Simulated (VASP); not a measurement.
# CsH (F-43m) in VASP: a series of runs

CsH is run at these levels: LDA, r2SCAN; tasks: single point.

Everything below comes from runs of VASP 6.6.1. Logs are shortened: lines on timing, memory, paths and dates and some standing lists are left out, and cuts for length are marked.

## (1) The cell of the first run

The structure is cubic, space group F-43m (No. 216). Conventional cell: a = 6.990 Å, b = 6.990 Å, c = 6.990 Å, α = 90.00°, β = 90.00°, γ = 90.00°. Cs (site symmetry -43m) has 4 H at 3.03 Å within 4.0 Å. H (site symmetry -43m) has 4 Cs at 3.03 Å within 4.0 Å.

## (2) Single point, LDA

INCAR reads:

```
SYSTEM = CsH
PREC     = Accurate       ! precision mode
ENCUT    = 500            ! plane-wave cutoff, eV
EDIFF    = 1E-6           ! SCF threshold, eV
ISMEAR   = 0              ! smearing method
SIGMA    = 0.01           ! smearing width, eV
LREAL    = .False.        ! projectors in reciprocal space
LASPH    = .True.         ! aspherical terms in the spheres
NELM     = 120            ! most SCF steps
ALGO     = Normal         ! electronic algorithm
ISIF     = 2              ! what is computed and relaxed
LWAVE    = .False.        ! write WAVECAR
LCHARG   = .True.         ! write CHGCAR
LELF     = .True.         ! ELF
LVHAR    = .True.       
NBANDS   = 12             ! bands
GGA_COMPAT= .False.
```

KPOINTS reads:

```
regular mesh
0
Gamma
  4 4 4
  0 0 0
```

POSCAR reads:

```
CsH
1.0
    0.0000000000      3.4951746508      3.4951746508
    3.4951746508      0.0000000000      3.4951746508
    3.4951746508      3.4951746508      0.0000000000
Cs H
1 1
Direct
    0.0000000000      0.0000000000      0.0000000000
    0.2500000000      0.2500000000      0.2500000000
```

Potentials or basis: VASP PAW LDA potentials, release 64 (Cs_sv, H).

The run is started by

```bash
$ cat potpaw_LDA.64/Cs_sv/POTCAR potpaw_LDA.64/H/POTCAR > POTCAR
$ mpirun -np 1 vasp_std > vasp.out
```

OUTCAR:

```text
SYSTEM = CsH
   PREC = Accurate
   ENCUT = 500
   EDIFF = 1E-6
   ISMEAR = 0
   LREAL = .False.
   LASPH = .True.
   NELM = 120
   ISIF = 2

 ion  position               nearest neighbor table
   1  0.000  0.000  0.000-
   2  0.250  0.250  0.250-

  LATTYP: Found a face centered cubic cell.
 ALAT       =     6.9903493016

  Lattice vectors:

 A1 = (   0.0000000000,   3.4951746508,   3.4951746508)
 A2 = (   3.4951746508,   0.0000000000,   3.4951746508)
 A3 = (   3.4951746508,   3.4951746508,   0.0000000000)

Analysis of symmetry for initial positions (statically):
=====================================================================
 Subroutine PRICEL returns:
 Original cell was already a primitive cell.

 Routine SETGRP: Setting up the symmetry group for a
 face centered cubic supercell.

 Subroutine GETGRP returns: Found 24 space group operations
 (whereof 24 operations were pure point group operations)
 out of a pool of 48 trial point group operations.

The static configuration has the point symmetry T_d .

Analysis of symmetry for dynamics (positions and initial velocities):
=====================================================================
 Subroutine PRICEL returns:
 Original cell was already a primitive cell.

 Routine SETGRP: Setting up the symmetry group for a
 face centered cubic supercell.

 Subroutine GETGRP returns: Found 24 space group operations
 (whereof 24 operations were pure point group operations)
 out of a pool of 48 trial point group operations.

The dynamic configuration has the point symmetry T_d .

 Subroutine INISYM returns: Found 24 space group operations
 (whereof 24 operations are pure point group operations),
 and found     1 'primitive' translations

----------------------------------------------------------------------------------------

                                     Primitive cell

  volume of cell :      85.3958

  direct lattice vectors                    reciprocal lattice vectors
     0.000000000  3.495174651  3.495174651    -0.143054368  0.143054368  0.143054368
     3.495174651  0.000000000  3.495174651     0.143054368 -0.143054368  0.143054368
     3.495174651  3.495174651  0.000000000     0.143054368  0.143054368 -0.143054368

  length of vectors
     4.942923394  4.942923394  4.942923394     0.247777433  0.247777433  0.247777433

  position of ions in fractional coordinates (direct lattice)
     0.000000000  0.000000000  0.000000000
     0.250000000  0.250000000  0.250000000

  ion indices of the primitive-cell ions
   primitive index   ion index
                 1           1
                 2           2

----------------------------------------------------------------------------------------

 KPOINTS: regular mesh

Automatic generation of k-mesh.
 Grid dimensions read from file:
 generate k-points for:    4    4    4

 Generating k-lattice:

  Cartesian coordinates                     Fractional coordinates (reciprocal lattice)
    -0.035763592  0.035763592  0.035763592     0.250000000  0.000000000  0.000000000
     0.035763592 -0.035763592  0.035763592     0.000000000  0.250000000  0.000000000
     0.035763592  0.035763592 -0.035763592     0.000000000  0.000000000  0.250000000

  Length of vectors
     0.061944358  0.061944358  0.061944358

  Shift w.r.t. Gamma in fractional coordinates (k-lattice)
     0.000000000  0.000000000  0.000000000

 Subroutine IBZKPT returns following result:
 ===========================================

 Found      8 irreducible k-points:

 Following reciprocal coordinates:
            Coordinates               Weight
  0.000000  0.000000  0.000000      1.000000
  0.250000  0.000000  0.000000      8.000000
  0.500000  0.000000  0.000000      4.000000
  0.250000  0.250000  0.000000      6.000000
  0.500000  0.250000  0.000000     24.000000
 -0.250000  0.250000  0.000000     12.000000
  0.500000  0.500000  0.000000      3.000000
 -0.250000  0.500000  0.250000      6.000000
   k-points           NKPTS =      8   k-points in BZ     NKDIM =      8   number of bands    NBANDS=     12
   number of dos      NEDOS =    301   number of ions     NIONS =      2
   total plane-waves  NPLWV =  46656
   dimension x,y,z NGX =    36 NGY =   36 NGZ =   36
   dimension x,y,z NGXF=    72 NGYF=   72 NGZF=   72
   ions per type =               1   1
   NGX,Y,Z   is equivalent  to a cutoff of  12.11, 12.11, 12.11 a.u.
   NGXF,Y,Z  is equivalent  to a cutoff of  24.22, 24.22, 24.22 a.u.
 SYSTEM =  CsH
   PREC   = accura    normal or accurate (medium, high low for compatibility)
   ISTART =      0    job   : 0-new  1-cont  2-samecut
   ICHARG =      2    charge: 1-file 2-atom 10-const
   ISPIN  =      1    spin polarized calculation?
   LNONCOLLINEAR =      F non collinear calculations
   LSORBIT =      F    spin-orbit coupling
   LASPH  =      T    aspherical Exc in radial PAW
   ENCUT  =  500.0 eV  36.75 Ry    6.06 a.u.   9.01  9.01  9.01*2*pi/ulx,y,z
   NELM   =    120;   NELMIN=  2; NELMDL= -5     # of ELM steps
   EDIFF  = 0.1E-05   stopping-criterion for ELM
   LREAL  =      F    real-space projection
   EDIFFG = 0.1E-04   stopping-criterion for IOM
   NSW    =      0    number of steps for IOM
   IBRION =     -1    ionic relax: 0-MD 1-quasi-New 2-CG
   NFREE  =      0    steps in history (QN), initial steepest desc. (CG)
   ISIF   =      2    stress and relaxation
   ISYM   =      2    0-nonsym 1-usesym 2-fastsym
   POTIM  = 0.5000    time-step for ionic-motion
   TEBEG  =    0.0;   TEEND  =   0.0 temperature during run
   PSTRESS=    0.0 pullay stress
   NELECT =      10.0000    total number of electrons
   NUPDOWN=      -1.0000    fix difference up-down
   EMIN   =  10.00;   EMAX   =-10.00  energy-range for DOS
   EFERMI =   0.00;   METHOD = LEGACY
   ISMEAR =     0;   SIGMA  =   0.01  broadening in eV -4-tet -1-fermi 0-gaus
   EFERMI_NEDOS =   21; number of points for ismear=-14 and -15
   IALGO  =     38    algorithm
   IMIX   =      4    mixing-type and parameters
     AMIX     =   0.40;   BMIX     =  1.00
     AMIX_MAG =   1.60;   BMIX_MAG =  1.00
  volume/ion in A,a.u.               =      42.70       288.14
  Fermi-wavevector in a.u.,A,eV,Ry     =   0.800933  1.513543  8.728042  0.641493
  Thomas-Fermi vector in A             =   1.908323
   LORBIT       =      0    0 simple, 1 ext, 2 COOP (PROOUT), +10 PAW based schemes
   GGA     = CA    functional components
   LHFCALC =     F    Hartree Fock is set to
   AEXX    =    0.0000 exact exchange contribution
   IVDW    =     0    specifies the selected vdW correction
   LEPSILON=     F    determine dielectric tensor
   LRPA    =     F    only Hartree local field effects (RPA)
 non-spin polarized calculation
 Gauss-broadening in eV      SIGMA  =   0.01
  energy-cutoff  :      500.00
  volume of cell :       85.40
 maximum number of plane-waves:      2200
   NGX = 17   NGY = 17   NGZ = 17

 number of electron      10.0000000 magnetization

 number of electron       9.9999998 magnetization

 Free energy of the ion-electron system (eV)
  ---------------------------------------------------
  ext. energy  EPLUGINS =         0.00000000
  ---------------------------------------------------
  free energy    TOTEN  =        -4.68335830 eV

  energy without entropy =       -4.68335830  energy(sigma->0) =       -4.68335830

 E-fermi :  -0.9788     XC(G=0):  -6.4080

 val. band max:       -1.1210723299   @ k =  -0.2500   0.5000   0.2500
 cond. band min:       1.4335830084   @ k =   0.5000   0.5000   0.0000
 fundamental gap:      2.5546553382
 Fermi energy:        -0.9788457160

 k-point     1 :       0.0000    0.0000    0.0000
  band No.  band energies     occupation
      1     -22.2488      2.00000
      2      -8.9139      2.00000
      3      -8.9139      2.00000
      4      -8.9139      2.00000
      5      -2.3075      2.00000
      6       2.8746      0.00000
      7       3.7629      0.00000
      8       3.7629      0.00000
      9       3.7629      0.00000
     10       5.3546      0.00000
     11       5.3546      0.00000
     12       8.5482      0.00000

 k-point     2 :       0.2500    0.0000    0.0000
  band No.  band energies     occupation
      1     -22.2356      2.00000
      2      -9.1323      2.00000
      3      -8.9390      2.00000
      4      -8.9390      2.00000
      5      -1.8141      2.00000
      6       1.9704      0.00000
      7       3.9302      0.00000
      8       3.9302      0.00000
      9       5.1175      0.00000
     10       5.2015      0.00000
     11       5.2015      0.00000
     12       7.7327      0.00000

 k-point     3 :       0.5000    0.0000    0.0000
  band No.  band energies     occupation
      1     -22.2223      2.00000
      2      -9.3303      2.00000
      3      -8.9638      2.00000
      4      -8.9638      2.00000
      5      -1.4505      2.00000
      6       2.1965      0.00000
      7       3.6808      0.00000
      8       3.6808      0.00000
      9       4.9448      0.00000
     10       6.4259      0.00000
     11       6.4259      0.00000
     12       6.9575      0.00000

 k-point     4 :       0.2500    0.2500    0.0000
  band No.  band energies     occupation
      1     -22.2313      2.00000
      2      -9.1312      2.00000
      3      -8.9824      2.00000
      4      -8.9824      2.00000
      5      -1.6442      2.00000
      6       1.6817      0.00000
      7       3.5796      0.00000
      8       4.4308      0.00000
      9       4.4308      0.00000
     10       5.8304      0.00000
     11       6.1418      0.00000
     12       9.0248      0.00000

 k-point     5 :       0.5000    0.2500    0.0000
  band No.  band energies     occupation
      1     -22.2180      2.00000
      2      -9.2646      2.00000
      3      -9.0737      2.00000
      4      -9.0070      2.00000
      5      -1.2561      2.00000
      6       1.9499      0.00000
      7       2.8480      0.00000
      8       4.4431      0.00000
      9       5.3971      0.00000
     10       6.5139      0.00000
     11       6.7664      0.00000
     12       7.2307      0.00000

 k-point     6 :      -0.2500    0.2500    0.0000
  band No.  band energies     occupation
      1     -22.2224      2.00000
      2      -9.2182      2.00000
      3      -9.0838      2.00000
      4      -8.9642      2.00000
      5      -1.3715      2.00000
      6       2.0761      0.00000
      7       2.9280      0.00000
      8       4.2898      0.00000
      9       4.9534      0.00000
     10       6.1518      0.00000
     11       6.6765      0.00000
     12       7.3854      0.00000

 k-point     7 :       0.5000    0.5000    0.0000
  band No.  band energies     occupation
      1     -22.2136      2.00000
      2      -9.3176      2.00000
      3      -9.0494      2.00000
      4      -9.0494      2.00000
      5      -1.1656      2.00000
      6       1.4336      0.00000
      7       2.9236      0.00000
      8       6.2044      0.00000
      9       6.2044      0.00000
     10       6.4932      0.00000
     11       6.7675      0.00000
     12       6.7675      0.00000

 k-point     8 :      -0.2500    0.5000    0.2500
  band No.  band energies     occupation
      1     -22.2136      2.00000
      2      -9.2152      2.00000
      3      -9.1593      2.00000
      4      -9.0553      2.00000
      5      -1.1211      2.00000
      6       2.1087      0.00000
      7       2.8446      0.00000
      8       3.7656      0.00000
      9       6.4998      0.00000
     10       6.7132      0.00000
     11       6.7349      0.00000
     12       6.8233      0.00000

------------------------ aborting loop because EDIFF is reached ----------------------------------------

  FORCE on cell =-STRESS in cart. coord.  units (eV):
  Direction    XX          YY          ZZ          XY          YZ          ZX
  --------------------------------------------------------------------------------------
  -------------------------------------------------------------------------------------
  Total       -0.4517265     -0.4517265     -0.4517265      0.0000000      0.0000000     -0.0000000
  in kB       -8.4751922     -8.4751922     -8.4751922      0.0000000      0.0000000     -0.0000000
  external PRESSURE =      -8.4751922 kB  Pullay stress =       0.0000000 kB

 VOLUME and BASIS-vectors are now :
 -----------------------------------------------------------------------------
  energy-cutoff  :      500.00
  volume of cell :       85.40
      direct lattice vectors                 reciprocal lattice vectors
     0.000000000  3.495174651  3.495174651    -0.143054368  0.143054368  0.143054368
     3.495174651  0.000000000  3.495174651     0.143054368 -0.143054368  0.143054368
     3.495174651  3.495174651  0.000000000     0.143054368  0.143054368 -0.143054368

 POSITION                                       TOTAL-FORCE (eV/Angst)
 -----------------------------------------------------------------------------------
      0.00000      0.00000      0.00000         0.000000      0.000000      0.000000
      1.74759      1.74759      1.74759        -0.000000     -0.000000     -0.000000
 -----------------------------------------------------------------------------------
    total drift:                                0.000000      0.000000      0.000000

  FREE ENERGIE OF THE ION-ELECTRON SYSTEM (eV)
  ---------------------------------------------------
  free  energy   TOTEN  =        -4.6833582958 eV

  energy  without entropy=       -4.6833582958  energy(sigma->0) =       -4.68335830
```

Run time: 17 s. Hardware: 1 thread of Intel Xeon (Emerald Rapids), shared host; peak memory 0.16 GiB.

What came out:

```yaml
Free_energy: -4.6834 eV
Pressure: -0.8 GPa
Band_gap_on_the_k_mesh: 2.55 eV (least direct gap 2.60 eV)
```

Caveat: the structure was generated, so it needn't be the stable form of CsH; spin-orbit coupling is left out, which moves the levels of the heavy elements.

## (3) Single point, r2SCAN

POSCAR is that of step 2.

INCAR.step1 reads:

```
PREC     = Accurate       # precision mode
ENCUT    = 550            # plane-wave cutoff, eV
ISMEAR   = 0              # smearing method
SIGMA    = 0.01           # smearing width, eV
LREAL    = False          # projectors in reciprocal space
LASPH    = True           # aspherical terms in the spheres
NELM     = 120            # most SCF steps
NBANDS   = 12             # bands
GGA      = PE             # functional
ALGO     = Normal         # electronic algorithm
EDIFF    = 1E-5           # SCF threshold, eV
LWAVE    = True           # write WAVECAR
LCHARG   = False          # write CHGCAR
GGA_COMPAT= False
```

INCAR.step2 reads:

```
PREC     = Accurate       # precision mode
ENCUT    = 550            # plane-wave cutoff, eV
EDIFF    = 1E-6           # SCF threshold, eV
ISMEAR   = 0              # smearing method
SIGMA    = 0.01           # smearing width, eV
LREAL    = False          # projectors in reciprocal space
LASPH    = True           # aspherical terms in the spheres
NELM     = 120            # most SCF steps
ALGO     = Normal         # electronic algorithm
ISIF     = 2              # what is computed and relaxed
LWAVE    = False          # write WAVECAR
LCHARG   = True           # write CHGCAR
METAGGA  = R2SCAN         # meta-GGA
LMIXTAU  = True         
LELF     = True           # ELF
LVHAR    = True         
NBANDS   = 12             # bands
ISTART   = 1            
GGA_COMPAT= False
```

KPOINTS reads:

```
Automatic mesh
0
Gamma
  4 4 4
```

Potentials or basis: VASP PAW PBE potentials, release 64 (Cs_sv, H).

The run is started by

```bash
$ cat potpaw_PBE.64/Cs_sv/POTCAR potpaw_PBE.64/H/POTCAR > POTCAR
$ cp INCAR.step1 INCAR
$ mpirun -np 1 vasp_std > vasp.out
$ cp INCAR.step2 INCAR
$ mpirun -np 1 vasp_std > vasp.out
```

Wall time 51 s (1 thread of Intel Xeon 8481C, shared host); peak memory 0.26 GiB.

Results (log left out):

```
Free energy            : -28.8106 eV
Pressure               : 0.0 GPa
Band gap on the k mesh : 3.14 eV (least direct gap 3.18 eV)
```

Levels at points of the mesh, in eV from the valence-band top:
```
           k point  band 1  band 2  band 3  band 4  band 5  band 6  band 7  band 8  band 9  band 10
(0.00, 0.00, 0.00)  -21.76   -8.06   -8.06   -8.06   -1.02    4.48    5.57    5.57    5.57     7.21
(0.50, 0.00, 0.00)  -21.73   -8.46   -8.11   -8.11   -0.27    3.92    5.47    5.47    6.64     8.27
(0.50, 0.50, 0.00)  -21.72   -8.45   -8.19   -8.19   -0.04    3.14    4.67    8.10    8.10     8.32
```

Caveat: the structure was generated, so it needn't be the stable form of CsH; the PAW data sets were made with another functional, which shifts forces and pressure a little; spin-orbit coupling is left out, which moves the levels of the heavy elements. A k mesh can miss the band edges.
